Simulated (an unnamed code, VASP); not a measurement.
Two plane-wave programs on WS2

```
W S
1.0
     3.18778    0.00000    0.00000
    -1.59389    2.76070    0.00000
     0.00000    0.00000   14.87668
W S
2 4
Direct
  0.33333 0.66667 0.25000
  0.66667 0.33333 0.75000
  0.33333 0.66667 0.64439
  0.66667 0.33333 0.14439
  0.33333 0.66667 0.85561
  0.66667 0.33333 0.35561
```

Alike in both runs: task single point; functional HSE06; k mesh 6 × 6 × 2; no spin polarisation.

|  | VASP | unnamed code |
| --- | --- | --- |
| version | VASP 6.6.1 | unnamed code |
| potentials or method | VASP PAW PBE potentials, release 64 (W_sv, S) | scalar-relativistic, plane waves, PAW |
| plane-wave cutoff (eV) | 520 | 420 |
| occupations | gaussian, width 0.01 eV | fixed |
| valence electrons in the cell | 52 | 52 |

|  | VASP | unnamed code | unnamed code less VASP |
| --- | --- | --- | --- |
| gap on the k mesh at the Fermi level (eV) | 2.15 | 2.13 | -0.016 |
| least direct gap on the mesh (eV) | 2.28 | 2.28 | +0.003 |
| pressure (GPa) | -4.1 | -3.7 | +0.41 |
| traceless stress, the component that is largest in VASP (GPa) | -0.15 | -0.07 | +0.085 |
| rms of the force components (eV/Å) | 0.257 | 0.231 | -0.0261 |

Atom by atom the forces differ by 0.026 eV/Å (rms over components). The unnamed code's warnings: stress exchange threshold loose, stress scf threshold loose.

Neither program's run includes spin-orbit coupling.

Time and hardware:

|  | VASP | unnamed code |
| --- | --- | --- |
| wall time | not given | 34 s |
| run on | 4 cores (one MPI rank each) | 4 threads |
| processor | Intel Xeon Platinum 8488C (Sapphire Rapids) | Intel Xeon 6975P-C (Granite Rapids) |
| launch command | `mpirun -np 4 vasp_std > vasp.out` | `dft run input.yaml --threads 4 --pin off --max-ram 6144MiB --backend cpu --events-out ev --progress --plain --runs-dir out` |

Each run was timed once on a shared host, so it is rough. A time includes anything else that the run computed. The unnamed code was a development build.
